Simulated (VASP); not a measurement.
# Si5P3 (P4mm) in VASP: a series of runs

Runs on Si5P3. Level: PBE. Tasks: single point.

Program: VASP 6.6.1. These are calculated values, not measurements. Logs are shortened: lines on timing, memory, paths and dates and some standing lists are left out, and cuts for length are marked.

## (1) The cell of the first run

The structure is tetragonal, space group P4mm (No. 99). The conventional cell has a = 5.363 Å, b = 5.363 Å, c = 5.012 Å, α = 90.00°, β = 90.00°, γ = 90.00°. Within 2.9 Å of Si (site symmetry m) lie 4 Si at 2.19 to 2.85 Å and 2 P at 2.61 to 2.86 Å. Si (site symmetry 4mm) has 4 P at 2.70 Å and 8 Si at 2.85 to 3.09 Å within 3.6 Å. P (site symmetry 2mm) has 6 Si at 2.61 to 2.86 Å and 2 P at 2.68 Å within 3.4 Å. P (site symmetry 4mm) has 4 P at 2.68 Å within 3.5 Å.

The cell was generated, and may not be a known phase.

## (2) Single point, PBE

File INCAR:

```
SYSTEM = Si5P3
PREC = Accurate
ENCUT = 500
EDIFF = 1E-6
ISMEAR = 0
SIGMA = 0.2
LREAL = .FALSE.
LASPH = .TRUE.
NELM = 120
ALGO = Normal
ISIF = 2
LWAVE = .FALSE.
LCHARG = .TRUE.
GGA = PE
LELF = .TRUE.
LVHAR = .TRUE.
NBANDS = 28
GGA_COMPAT = .FALSE.
```

File KPOINTS:

```
regular mesh
0
G
  3 3 3
  0 0 0
```

File POSCAR:

```
Si5P3
1.0
    5.3628201563      0.0000000000      0.0000000000
    0.0000000000      5.3628201563      0.0000000000
    0.0000000000      0.0000000000      5.0115774137
Si P
5 3
Direct
    0.7037392326      0.0000000000      0.8079263459
    0.2962607674      0.0000000000      0.8079263459
    0.0000000000      0.7037392326      0.8079263459
    0.0000000000      0.2962607674      0.8079263459
    0.0000000000      0.0000000000      0.2790059807
    0.5000000000      0.0000000000      0.3352871350
    0.0000000000      0.5000000000      0.3352871350
    0.5000000000      0.5000000000      0.3260394958
```

Potentials or basis: VASP PAW PBE potentials, release 64 (Si, P).

Started as:

```sh
$ cat potpaw_PBE.64/Si/POTCAR potpaw_PBE.64/P/POTCAR > POTCAR
$ mpirun -np 1 vasp_std > vasp.out
```

OUTCAR:

```text
SYSTEM = Si5P3
   PREC = Accurate
   ENCUT = 500
   EDIFF = 1E-6
   ISMEAR = 0
   LREAL = .FALSE.
   LASPH = .TRUE.
   NELM = 120
   ISIF = 2
   GGA = PE

 ion  position               nearest neighbor table
   1  0.704  0.000  0.808-   2 2.19   3 2.25   4 2.25   6 2.61   5 2.85   6 2.86   5 3.09
   2  0.296  0.000  0.808-   1 2.19   3 2.25   4 2.25   6 2.61   5 2.85   6 2.86   5 3.09
   3  0.000  0.704  0.808-   4 2.19   2 2.25   1 2.25   7 2.61   5 2.85   7 2.86   5 3.09
   4  0.000  0.296  0.808-   3 2.19   2 2.25   1 2.25   7 2.61   5 2.85   7 2.86   5 3.09
   5  0.000  0.000  0.279-   6 2.70   7 2.70   7 2.70   6 2.70   1 2.85   2 2.85   3 2.85   4 2.85
                             1 3.09   2 3.09   3 3.09   4 3.09
   6  0.500  0.000  0.335-   1 2.61   2 2.61   8 2.68   8 2.68   5 2.70   5 2.70   1 2.86   2 2.86

   7  0.000  0.500  0.335-   3 2.61   4 2.61   8 2.68   8 2.68   5 2.70   5 2.70   3 2.86   4 2.86

   8  0.500  0.500  0.326-   6 2.68   7 2.68   6 2.68   7 2.68

  LATTYP: Found a simple tetragonal cell.
 ALAT       =     5.3628201563
 C/A-ratio  =     0.9345040981

  Lattice vectors:

 A1 = (   5.3628201563,   0.0000000000,   0.0000000000)
 A2 = (   0.0000000000,   5.3628201563,   0.0000000000)
 A3 = (   0.0000000000,   0.0000000000,   5.0115774137)

Analysis of symmetry for initial positions (statically):
=====================================================================
 Subroutine PRICEL returns:
 Original cell was already a primitive cell.

 Routine SETGRP: Setting up the symmetry group for a
 simple tetragonal supercell.

 Subroutine GETGRP returns: Found  8 space group operations
 (whereof  8 operations were pure point group operations)
 out of a pool of 16 trial point group operations.

The static configuration has the point symmetry C_4v.

Analysis of symmetry for dynamics (positions and initial velocities):
=====================================================================
 Subroutine PRICEL returns:
 Original cell was already a primitive cell.

 Routine SETGRP: Setting up the symmetry group for a
 simple tetragonal supercell.

 Subroutine GETGRP returns: Found  8 space group operations
 (whereof  8 operations were pure point group operations)
 out of a pool of 16 trial point group operations.

The dynamic configuration has the point symmetry C_4v.

 Subroutine INISYM returns: Found  8 space group operations
 (whereof  8 operations are pure point group operations),
 and found     1 'primitive' translations

----------------------------------------------------------------------------------------

                                     Primitive cell

  volume of cell :     144.1322

  direct lattice vectors                    reciprocal lattice vectors
     5.362820156  0.000000000  0.000000000     0.186469054  0.000000000  0.000000000
     0.000000000  5.362820156  0.000000000     0.000000000  0.186469054  0.000000000
     0.000000000  0.000000000  5.011577414     0.000000000  0.000000000  0.199537973

  length of vectors
     5.362820156  5.362820156  5.011577414     0.186469054  0.186469054  0.199537973

  position of ions in fractional coordinates (direct lattice)
     0.703739233  0.000000000  0.807926346
     0.296260767  0.000000000  0.807926346
     0.000000000  0.703739233  0.807926346
     0.000000000  0.296260767  0.807926346
     0.000000000  0.000000000  0.279005981
     0.500000000  0.000000000  0.335287135
     0.000000000  0.500000000  0.335287135
     0.500000000  0.500000000  0.326039496

  ion indices of the primitive-cell ions
   primitive index   ion index
                 1           1
                 2           2
                 3           3
                 4           4
                 5           5
                 6           6
                 7           7
                 8           8

----------------------------------------------------------------------------------------

 KPOINTS: regular mesh

Automatic generation of k-mesh.
 Grid dimensions read from file:
 generate k-points for:    3    3    3

 Generating k-lattice:

  Cartesian coordinates                     Fractional coordinates (reciprocal lattice)
     0.062156351  0.000000000  0.000000000     0.333333333  0.000000000  0.000000000
     0.000000000  0.062156351  0.000000000     0.000000000  0.333333333  0.000000000
     0.000000000  0.000000000  0.066512658     0.000000000  0.000000000  0.333333333

  Length of vectors
     0.062156351  0.062156351  0.066512658

  Shift w.r.t. Gamma in fractional coordinates (k-lattice)
     0.000000000  0.000000000  0.000000000

 Subroutine IBZKPT returns following result:
 ===========================================

 Found      6 irreducible k-points:

 Following reciprocal coordinates:
            Coordinates               Weight
  0.000000  0.000000  0.000000      1.000000
  0.333333  0.000000  0.000000      4.000000
  0.333333  0.333333  0.000000      4.000000
  0.000000  0.000000  0.333333      2.000000
  0.333333  0.000000  0.333333      8.000000
  0.333333  0.333333  0.333333      8.000000
   k-points           NKPTS =      6   k-points in BZ     NKDIM =      6   number of bands    NBANDS=     28
   number of dos      NEDOS =    301   number of ions     NIONS =      8
   total plane-waves  NPLWV =  64000
   dimension x,y,z NGX =    40 NGY =   40 NGZ =   40
   dimension x,y,z NGXF=    80 NGYF=   80 NGZF=   80
   ions per type =               5   3
   NGX,Y,Z   is equivalent  to a cutoff of  12.40, 12.40, 13.27 a.u.
   NGXF,Y,Z  is equivalent  to a cutoff of  24.80, 24.80, 26.54 a.u.
 SYSTEM =  Si5P3
   PREC   = accura    normal or accurate (medium, high low for compatibility)
   ISTART =      0    job   : 0-new  1-cont  2-samecut
   ICHARG =      2    charge: 1-file 2-atom 10-const
   ISPIN  =      1    spin polarized calculation?
   LNONCOLLINEAR =      F non collinear calculations
   LSORBIT =      F    spin-orbit coupling
   LASPH  =      T    aspherical Exc in radial PAW
   ENCUT  =  500.0 eV  36.75 Ry    6.06 a.u.   9.78  9.78  9.14*2*pi/ulx,y,z
   NELM   =    120;   NELMIN=  2; NELMDL= -5     # of ELM steps
   EDIFF  = 0.1E-05   stopping-criterion for ELM
   LREAL  =      F    real-space projection
   EDIFFG = 0.1E-04   stopping-criterion for IOM
   NSW    =      0    number of steps for IOM
   IBRION =     -1    ionic relax: 0-MD 1-quasi-New 2-CG
   NFREE  =      0    steps in history (QN), initial steepest desc. (CG)
   ISIF   =      2    stress and relaxation
   ISYM   =      2    0-nonsym 1-usesym 2-fastsym
   POTIM  = 0.5000    time-step for ionic-motion
   TEBEG  =    0.0;   TEEND  =   0.0 temperature during run
   PSTRESS=    0.0 pullay stress
   NELECT =      35.0000    total number of electrons
   NUPDOWN=      -1.0000    fix difference up-down
   EMIN   =  10.00;   EMAX   =-10.00  energy-range for DOS
   EFERMI =   0.00;   METHOD = LEGACY
   ISMEAR =     0;   SIGMA  =   0.20  broadening in eV -4-tet -1-fermi 0-gaus
   EFERMI_NEDOS =   21; number of points for ismear=-14 and -15
   IALGO  =     38    algorithm
   IMIX   =      4    mixing-type and parameters
     AMIX     =   0.40;   BMIX     =  1.00
     AMIX_MAG =   1.60;   BMIX_MAG =  1.00
  volume/ion in A,a.u.               =      18.02       121.58
  Fermi-wavevector in a.u.,A,eV,Ry     =   1.021356  1.930083 14.193168  1.043168
  Thomas-Fermi vector in A             =   2.154976
   LORBIT       =      0    0 simple, 1 ext, 2 COOP (PROOUT), +10 PAW based schemes
   GGA     = PE    functional components
   LHFCALC =     F    Hartree Fock is set to
   AEXX    =    0.0000 exact exchange contribution
   IVDW    =     0    specifies the selected vdW correction
   LEPSILON=     F    determine dielectric tensor
   LRPA    =     F    only Hartree local field effects (RPA)
 non-spin polarized calculation
 Gauss-broadening in eV      SIGMA  =   0.20
  energy-cutoff  :      500.00
  volume of cell :      144.13
 maximum number of plane-waves:      3679
 NGX is ok and might be reduce to    40

 number of electron      34.9999995 magnetization

 Free energy of the ion-electron system (eV)
  ---------------------------------------------------
  ext. energy  EPLUGINS =         0.00000000
  ---------------------------------------------------
  free energy    TOTEN  =       -39.13657822 eV

  energy without entropy =      -39.08662245  energy(sigma->0) =      -39.11160033

 E-fermi :   6.8811     XC(G=0): -10.0995

 val. band max:        6.7907541264   @ k =   0.3333   0.3333   0.3333
 cond. band min:       6.9040610407   @ k =   0.3333   0.0000   0.0000
 fundamental gap:      0.1133069143
 Fermi energy:         6.8811485006

 k-point     1 :       0.0000    0.0000    0.0000
  band No.  band energies     occupation
      1      -6.9028      2.00000
      2      -3.9867      2.00000
      3      -3.5133      2.00000
      4      -0.7659      2.00000
      5      -0.7282      2.00000
      6      -0.7282      2.00000
[... 20 lines left out ...]
     27      12.6627      0.00000
     28      12.6627      0.00000

 k-point     2 :       0.3333    0.0000    0.0000
  band No.  band energies     occupation
      1      -6.4464      2.00000
      2      -4.9635      2.00000
      3      -3.1689      2.00000
      4      -1.6361      2.00000
      5      -0.9538      2.00000
      6      -0.4810      2.00000
[... 20 lines left out ...]
     27      12.1847      0.00000
     28      12.7149      0.00000

 k-point     3 :       0.3333    0.3333    0.0000
  band No.  band energies     occupation
      1      -5.9778      2.00000
      2      -4.8577      2.00000
      3      -4.0663      2.00000
      4      -2.5871      2.00000
      5      -1.1355      2.00000
      6      -0.4538      2.00000
[... 20 lines left out ...]
     27      11.8317      0.00000
     28      11.9876      0.00000

 k-point     4 :       0.0000    0.0000    0.3333
  band No.  band energies     occupation
      1      -6.3399      2.00000
      2      -4.7159      2.00000
      3      -3.5425      2.00000
      4      -1.4926      2.00000
      5      -1.0452      2.00000
      6      -0.2398      2.00000
[... 20 lines left out ...]
     27      11.8946      0.00000
     28      12.1806      0.00000

 k-point     5 :       0.3333    0.0000    0.3333
  band No.  band energies     occupation
      1      -5.8883      2.00000
      2      -4.6556      2.00000
      3      -4.0238      2.00000
      4      -2.3983      2.00000
      5      -1.6274      2.00000
      6      -0.6873      2.00000
[... 20 lines left out ...]
     27      11.7380      0.00000
     28      12.1497      0.00000

 k-point     6 :       0.3333    0.3333    0.3333
  band No.  band energies     occupation
      1      -5.4306      2.00000
      2      -4.3486      2.00000
      3      -4.1597      2.00000
      4      -2.6136      2.00000
      5      -2.3852      2.00000
      6      -2.2386      2.00000
[... 20 lines left out ...]
     27      10.5124      0.00000
     28      11.2457      0.00000

------------------------ aborting loop because EDIFF is reached ----------------------------------------

  FORCE on cell =-STRESS in cart. coord.  units (eV):
  Direction    XX          YY          ZZ          XY          YZ          ZX
  --------------------------------------------------------------------------------------
  -------------------------------------------------------------------------------------
  Total        0.2320979      0.2320979     -0.1128859      0.0000000     -0.0000000      0.0000000
  in kB        2.5800069      2.5800069     -1.2548430      0.0000000     -0.0000000      0.0000000
  external PRESSURE =       1.3017236 kB  Pullay stress =       0.0000000 kB

 VOLUME and BASIS-vectors are now :
 -----------------------------------------------------------------------------
  energy-cutoff  :      500.00
  volume of cell :      144.13
      direct lattice vectors                 reciprocal lattice vectors
     5.362820156  0.000000000  0.000000000     0.186469054  0.000000000  0.000000000
     0.000000000  5.362820156  0.000000000     0.000000000  0.186469054  0.000000000
     0.000000000  0.000000000  5.011577414     0.000000000  0.000000000  0.199537973

 POSITION                                       TOTAL-FORCE (eV/Angst)
 -----------------------------------------------------------------------------------
      3.77403      0.00000      4.04899         0.031633     -0.000000     -0.002230
      1.58879      0.00000      4.04899        -0.031633      0.000000     -0.002230
      0.00000      3.77403      4.04899         0.000000      0.031633     -0.002230
      0.00000      1.58879      4.04899        -0.000000     -0.031633     -0.002230
      0.00000      0.00000      1.39826        -0.000000      0.000000     -0.009535
      2.68141      0.00000      1.68032         0.000000      0.000000      0.001953
      0.00000      2.68141      1.68032         0.000000     -0.000000      0.001953
      2.68141      2.68141      1.63397         0.000000     -0.000000      0.014549
 -----------------------------------------------------------------------------------
    total drift:                               -0.000000      0.000000      0.000013

  FREE ENERGIE OF THE ION-ELECTRON SYSTEM (eV)
  ---------------------------------------------------
  free  energy   TOTEN  =       -39.1365782211 eV

  energy  without entropy=      -39.0866224460  energy(sigma->0) =      -39.11160033
```

It took 26 s on 1 thread of Intel Xeon 8481C, shared host; peak memory 0.23 GiB.

What came out:

| Item | Value |
| --- | --- |
| Free energy | -39.1366 eV |
| Pressure | 0.1 GPa |
| Largest force | 0.032 eV/Å |
| Band gap on the k mesh | zero (an odd number of electrons rules out a gap without spin polarisation) |

Forces on the atoms (eV/Å):
```
Si   0.032  0.000 -0.002
Si  -0.032  0.000 -0.002
Si   0.000  0.032 -0.002
Si   0.000 -0.032 -0.002
Si   0.000  0.000 -0.010
P    0.000  0.000  0.002
P    0.000  0.000  0.002
P    0.000  0.000  0.015
```

Stress tensor (GPa, compression positive):
```
 0.26  0.00  0.00
 0.00  0.26  0.00
 0.00  0.00 -0.13
```

Caveat: the k points lie up to 0.42 Å⁻¹ apart, too coarse for converged energies and pressures of a metal; an odd number of electrons without spin polarisation forces a metal; a magnetic or distorted state may lie lower.

[end of part 1 of 2]

The gap in the log of VASP goes by the Fermi energy; the results here count the filled bands.